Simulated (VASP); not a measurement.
# Ti3Si (P6_3/mmc) in VASP: further runs, part 2 of 2

VASP 6.6.1. The steps go on from the part before.

**3. Single point, r2SCAN (16.99 Å³/atom)**

This run uses another cell than the first one, of 16.99 Å³/atom.

Contents of POSCAR:

```
Ti3Si
1.0
    5.8122426964      0.0000000000      0.0000000000
   -2.9061213482      5.0335498281      0.0000000000
    0.0000000000      0.0000000000      4.6461479323
Ti Si
6 2
Direct
    0.3443599700      0.1721799850      0.7500000000
    0.8278200150      0.1721799850      0.7500000000
    0.8278200150      0.6556400300      0.7500000000
    0.6556400300      0.8278200150      0.2500000000
    0.1721799850      0.8278200150      0.2500000000
    0.1721799850      0.3443599700      0.2500000000
    0.3333333333      0.6666666667      0.7500000000
    0.6666666667      0.3333333333      0.2500000000
```

Contents of INCAR.step1:

```
SYSTEM = Ti3Si
  ALGO = Normal
  EDIFF = 1E-4
  ENCUT = 520
  GGA = PE
  ISMEAR = 0
  LASPH = .True.
  LCHARG = .False.
  LREAL = .False.
  LWAVE = .True.
  NBANDS = 50
  NELM = 60
  PREC = Accurate
  SIGMA = 0.1
```

Contents of INCAR.step2:

```
SYSTEM = Ti3Si
  ALGO = Normal
  EDIFF = 1E-6
  ENCUT = 520
  ISIF = 2
  ISMEAR = 0
  ISTART = 1
  LASPH = .True.
  LCHARG = .True.
  LELF = .True.
  LMIXTAU = .True.
  LREAL = .False.
  LVHAR = .True.
  LWAVE = .False.
  METAGGA = R2SCAN
  NBANDS = 50
  NELM = 60
  PREC = Accurate
  SIGMA = 0.1
```

Contents of KPOINTS:

```
k-points
0
Gamma
  6 6 8
  0 0 0
```

Potentials or basis: VASP PAW PBE potentials, release 64 (Ti_sv, Si).

On the command line:

```console
> cat potpaw_PBE.64/Ti_sv/POTCAR potpaw_PBE.64/Si/POTCAR > POTCAR
> cp INCAR.step1 INCAR
> mpirun -np 1 vasp_std > vasp.out
> cp INCAR.step2 INCAR
> mpirun -np 1 vasp_std > vasp.out
```

It took 21 min on 1 thread of Oxide Virtual Turin-like, shared host; peak memory 0.37 GiB.

The run converged. Its results:

```yaml
Free_energy: -98.6920 eV
Pressure: -11.0 GPa
Largest_force: 0.017 eV/Å
Band_gap_on_the_k_mesh: zero (bands 40 and 41 overlap by 0.33 eV)
```

Forces in eV/Å, atoms in the order of the input:
```
Ti  -0.015 -0.008  0.000
Ti   0.015 -0.008  0.000
Ti   0.000  0.017  0.000
Ti   0.015  0.008  0.000
Ti  -0.015  0.008  0.000
Ti   0.000 -0.017  0.000
Si   0.000  0.000  0.000
Si   0.000  0.000  0.000
```

Levels at points of the mesh, in eV from the Fermi level:
| k point | band 37 | band 38 | band 39 | band 40 | band 41 | band 42 | band 43 | band 44 |
| --- | --- | --- | --- | --- | --- | --- | --- | --- |
| (0.00, 0.00, 0.00) | -1.27 | -1.27 | -0.93 | -0.58 | 0.43 | 0.43 | 0.54 | 0.54 |
| (0.50, 0.00, 0.00) | -0.98 | -0.73 | -0.72 | 0.08 | 0.30 | 0.37 | 0.57 | 0.78 |
| (0.00, 0.00, 0.50) | -1.29 | -1.29 | -0.52 | -0.52 | -0.04 | -0.04 | -0.04 | -0.04 |
| (0.50, 0.00, 0.50) | -0.46 | -0.46 | -0.31 | -0.31 | -0.08 | -0.08 | 0.50 | 0.50 |

Caveat: the cell stands under tension; the PAW data sets were made with another functional, which shifts forces and pressure a little.

**4. Relaxation of shape and atoms at fixed volume, r2SCAN (13.59 Å³/atom)**

This run uses another cell than the first one, of 13.59 Å³/atom.

Contents of POSCAR:

```
Ti3Si
1.0
    5.3892970408      0.0000000000      0.0000000000
   -2.6946485204      4.6672681459      0.0000000000
    0.0000000000      0.0000000000      4.3232092745
Ti Si
6 2
Direct
    0.3433295606      0.1716647803      0.7500000000
    0.8283352197      0.1716647803      0.7500000000
    0.8283352197      0.6566704394      0.7500000000
    0.6566704394      0.8283352197      0.2500000000
    0.1716647803      0.8283352197      0.2500000000
    0.1716647803      0.3433295606      0.2500000000
    0.3333333333      0.6666666667      0.7500000000
    0.6666666667      0.3333333333      0.2500000000
```

Contents of INCAR.step1:

```
SYSTEM = Ti3Si
ALGO = Normal ; EDIFF = 1E-4
ENCUT = 600 ; GGA = PE
ISMEAR = 0 ; KPAR = 4
LASPH = .True. ; LCHARG = .False.
LREAL = .False. ; LWAVE = .True.
NELM = 80 ; PREC = Accurate
SIGMA = 0.1
```

Contents of INCAR.step2:

```
SYSTEM = Ti3Si
ALGO = Normal ; EDIFF = 1E-7
EDIFFG = -0.01 ; ENCUT = 600
IBRION = 2 ; ISIF = 4
ISMEAR = 0 ; ISTART = 1
KPAR = 4 ; LASPH = .True.
LCHARG = .False. ; LMIXTAU = .True.
LREAL = .False. ; LWAVE = .False.
METAGGA = R2SCAN ; NELM = 80
NSW = 50 ; PREC = Accurate
SIGMA = 0.1
```

KPOINTS is that of step 3.

On the command line:

```console
> cat potpaw_PBE.64/Ti_sv/POTCAR potpaw_PBE.64/Si/POTCAR > POTCAR
> cp INCAR.step1 INCAR
> mpirun -np 4 vasp_std > vasp.out
> cp INCAR.step2 INCAR
> mpirun -np 4 vasp_std > vasp.out
```

Wall time 18 min (4 MPI ranks of Oxide Virtual Turin-like, shared host); peak memory 0.39 GiB.

Results (log left out):

```
Free energy                  : -98.0926 eV
Energy gained by relaxing    : 0.0 meV/atom
Ionic steps                  : 2
Pressure after relaxing      : 24.0 GPa
Largest force after relaxing : 0.004 eV/Å
Band gap on the k mesh       : zero (bands 40 and 41 overlap by 0.48 eV)
```

Forces on the atoms (eV/Å):
```
Ti  -0.003 -0.002  0.000
Ti   0.003 -0.002  0.000
Ti   0.000  0.004  0.000
Ti   0.003  0.002  0.000
Ti  -0.003  0.002  0.000
Ti   0.000 -0.004  0.000
Si   0.000  0.000  0.000
Si   0.000  0.000  0.000
```

Step by step:
| step | energy change (eV) | largest force (eV/Å) | pressure (GPa) | volume (Å³) |
| --- | --- | --- | --- | --- |
| 1 | 0.0000 | 0.0183 | 23.96 | 108.74 |
| 2 | -0.0002 | 0.0036 | 23.95 | 108.74 |

Final structure:
```yaml
crystal:
  lattice:
    - [5.38621, 0.00000, 0.00000]
    - [-2.69311, 4.66460, 0.00000]
    - [0.00000, 0.00000, 4.32816]
  atoms:
    - { symbol: Ti, position: [0.34314, 0.17157, 0.75000] }
    - { symbol: Ti, position: [0.82843, 0.17157, 0.75000] }
    - { symbol: Ti, position: [0.82843, 0.65686, 0.75000] }
    - { symbol: Ti, position: [0.65686, 0.82843, 0.25000] }
    - { symbol: Ti, position: [0.17157, 0.82843, 0.25000] }
    - { symbol: Ti, position: [0.17157, 0.34314, 0.25000] }
    - { symbol: Si, position: [0.33333, 0.66667, 0.75000] }
    - { symbol: Si, position: [0.66667, 0.33333, 0.25000] }
```

Levels at points of the mesh, in eV from the Fermi level:
```
           k point  band 38  band 39  band 40  band 41  band 42  band 43
(0.00, 0.00, 0.00)    -1.73    -0.76    -0.13     0.60     0.60     0.70
(0.50, 0.00, 0.00)    -0.83    -0.81     0.04     0.44     0.58     0.74
(0.00, 0.00, 0.50)    -1.30    -0.74    -0.74    -0.04    -0.04    -0.04
(0.50, 0.00, 0.50)    -0.64    -0.37    -0.37    -0.01    -0.01     0.60
```

Caveat: the PAW data sets were made with another functional, which shifts forces and pressure a little.

**5. The runs side by side**

| task | cell | cutoff (eV) | gap on the mesh (eV) | pressure (GPa) | largest force (eV/Å) |
| --- | --- | --- | --- | --- | --- |
| single point | a = 5.740, b = 5.740, c = 4.590 Å, angles 90.0, 90.0, 120.0°, 8 atoms, atomic positions A | 520 | none | -7.1 | 0.01 |
| single point | a = 5.812, b = 5.812, c = 4.646 Å, angles 90.0, 90.0, 120.0°, 8 atoms, atomic positions B | 520 | none | -11.0 | 0.02 |
| relaxation of shape and atoms at fixed volume | relaxed from a = 5.389, b = 5.389, c = 4.323 Å, angles 90.0, 90.0, 120.0°, 8 atoms, atomic positions C | 600 | none | 24.0 | - |

Alike in all rows: level r2SCAN; potentials or basis VASP PAW PBE potentials, release 64 (Ti_sv, Si); no spin polarisation; k mesh 6 × 6 × 8; smearing gaussian 0.1 eV.

Caveats: the PAW data sets were made with another functional, which shifts forces and pressure a little; the cell stands under tension (at least some runs).

Total energies depend on the potentials used, so only differences within one code and one set of settings carry meaning.
